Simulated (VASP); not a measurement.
Set up this calculation in VASP 6.6.1, as the native input.

```yaml
Task: single point
Functional: LDA
Potentials_or_basis: VASP PAW LDA potentials, release 64 (N, Al, C)
Cutoff: 520 eV
k_mesh: 9 × 9 × 1
Occupations: gaussian, width 0.05 eV
Spin: collinear spin
Starting_moments: "[0.0, 0.0, 0.0, 0.0, 0.0, 0.0, 0.0, 0.0, 2.0] μB"
Dipole_correction: yes
Further_INCAR_settings: ALGO = Normal; EDIFF = 1e-07; NBANDS = 32
```

The structure of Al4CN4 lies in POSCAR:

```
Al4CN4
1.0
    3.0886572978      0.0000000000      0.0000000000
   -1.5443286489      2.6748556835      0.0000000000
    0.0000000000      0.0000000000     23.4417423460
N Al C
4 4 1
Direct
    0.3333333333      0.6666666667      0.1706357804
    0.6666666667      0.3333333333      0.2760679086
    0.3333333333      0.6666666667      0.3837737194
    0.6666666667      0.3333333333      0.4878740814
    0.6666666667      0.3333333333      0.1955203112
    0.3333333333      0.6666666667      0.3009524394
    0.6666666667      0.3333333333      0.4041582755
    0.3333333333      0.6666666667      0.5094221312
    0.6666666667      1.3333333333      0.5555500797
```

The input as run:

INCAR

```
  ALGO = Normal
  DIPOL = 0.5 0.5 0.365
  EDIFF = 1E-7
  ENCUT = 520
  GGA = CA
  IDIPOL = 3
  ISIF = 2
  ISMEAR = 0
  ISPIN = 2
  LASPH = T
  LCHARG = T
  LDIPOL = T
  LELF = T
  LORBIT = 11
  LREAL = F
  LVACPOTAV = T
  LVHAR = T
  LWAVE = F
  MAGMOM = 0 0 0 0 0 0 0 0 2
  NBANDS = 32
  NELM = 150
  PREC = Accurate
  SIGMA = 0.05
```

KPOINTS

```
k-points
0
Gamma
  9 9 1
```

Potentials or basis: VASP PAW LDA potentials, release 64 (N, Al, C).

Launch:

```bash
$ cat potpaw_LDA.64/N/POTCAR potpaw_LDA.64/Al/POTCAR potpaw_LDA.64/C/POTCAR > POTCAR
$ mpirun -np 1 vasp_std > vasp.out
```

It gave:

```yaml
Largest_force: 3.206 eV/Å
Net_moment: 0.22 μB per cell
Site_moments: N -0.01, +0.00, +0.02 (each value once); Al -0.00, +0.00 (each value once); C +0.11 μB
Valence_electrons_inside_the_program's_atomic_spheres: N 3.68, 3.83, 3.85, 3.87; Al 0.84, 0.83 (each value once); C 2.24
```

Wall time 4.6 min on 1 thread of AMD EPYC 9R45 96-Core Processor (Zen 5) (shared host), peak memory 0.3 GiB.
